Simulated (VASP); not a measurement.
Set up this calculation in VASP 6.6.1, as the native input.

* Task: single point
* Functional: PBEsol
* Potentials or basis: VASP PAW PBE potentials, release 64 (Sr_sv)
* Cutoff: 520 eV
* k mesh: 10 × 10 × 10
* Occupations: gaussian, width 0.05 eV
* Spin: no spin polarisation
* Dipole correction: no
* Further INCAR settings: ALGO = Normal; EDIFF = 1e-06; NBANDS = 11

The structure of Sr lies in POSCAR:

```
Sr
1.0
    0.0080622275      3.1692159950      3.1799859140
    3.1880481415      0.0174326655      3.1706154760
    3.2049940310      3.1767914465      0.0004867760
Sr
1
Direct
    0.0000000000      0.0000000000      0.0000000000
```

This cell differs from its parent crystal: the cell strained at random.

These files were run (other wordings do the same):

INCAR

```
PREC = Accurate
ENCUT = 520
EDIFF = 1E-6
ISMEAR = 0
SIGMA = 0.05
LREAL = False
LASPH = True
NELM = 100
ALGO = Normal
ISIF = 2
LWAVE = False
LCHARG = False
GGA = PS
NBANDS = 11
```

KPOINTS

```
Automatic mesh
0
Gamma
  10 10 10
```

Potentials or basis: VASP PAW PBE potentials, release 64 (Sr_sv).

Run with:

```bash
$ cat potpaw_PBE.64/Sr_sv/POTCAR > POTCAR
$ mpirun -np 1 vasp_std > vasp.out
```

Results of the run:

```yaml
Pressure: -1.8 GPa
Band_gap_on_the_k_mesh: zero (bands 5 and 6 overlap by 0.18 eV)
```

Caveat: the cell differs from its parent crystal (the cell strained at random); the PAW data sets were made with another functional, which shifts forces and pressure a little.

Wall time 100 s on 1 thread of Intel(R) Xeon(R) 6975P-C (Granite Rapids) (shared host), peak memory 0.47 GiB.
